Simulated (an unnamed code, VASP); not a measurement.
BaTe in VASP and in the unnamed code

```
Ba Te
1.0
     0.00000    3.53239    3.53239
     3.53239    0.00000    3.53239
     3.53239    3.53239    0.00000
Ba Te
1 1
Direct
  0.00000 0.00000 0.00000
  0.50000 0.50000 0.50000
```

Alike in both runs: task single point; functional PBEsol; k mesh 4 × 4 × 4; no spin polarisation.

|  | VASP | unnamed code |
| --- | --- | --- |
| version | VASP 6.6.1 | unnamed code |
| potentials or method | VASP PAW PBE potentials, release 64 (Ba_sv, Te) | plane waves, PAW |
| plane-wave cutoff (eV) | 520 | 420 |
| occupations | gaussian, width 0.01 eV | fixed |
| valence electrons in the cell | 16 | 26 |

The unnamed code gave:

| Property | Result |
| --- | --- |
| gap on the k mesh at the Fermi level (eV) | 1.56 |

Q: What did VASP give for the same quantities?

A: gap on the k mesh at the Fermi level (eV): 1.48.

VASP's potentials were made for PBE, not for PBEsol. VASP's potentials hold 16 valence electrons a cell and the unnamed code's 26, so a difference there can come from the potentials and not from the codes.

Neither program's run includes spin-orbit coupling.

Cost of the runs:

|  | VASP | unnamed code |
| --- | --- | --- |
| wall time | not given | 4.8 s |
| run on | 1 core | 4 threads |
| processor | Intel Xeon Platinum 8375C (Ice Lake) | Arm Neoverse V1 |
| launch command | `mpirun -np 1 vasp_std > vasp.out` | `dft run input.yaml --threads 4 --pin off --max-ram 3686MiB --backend cpu --events-out ev --progress --plain --runs-dir out` |

Each time is that of a single run on a host shared with other jobs, which can slow it. A time includes anything else that the run computed. The unnamed code was a development build. These times show the scale of the cost.
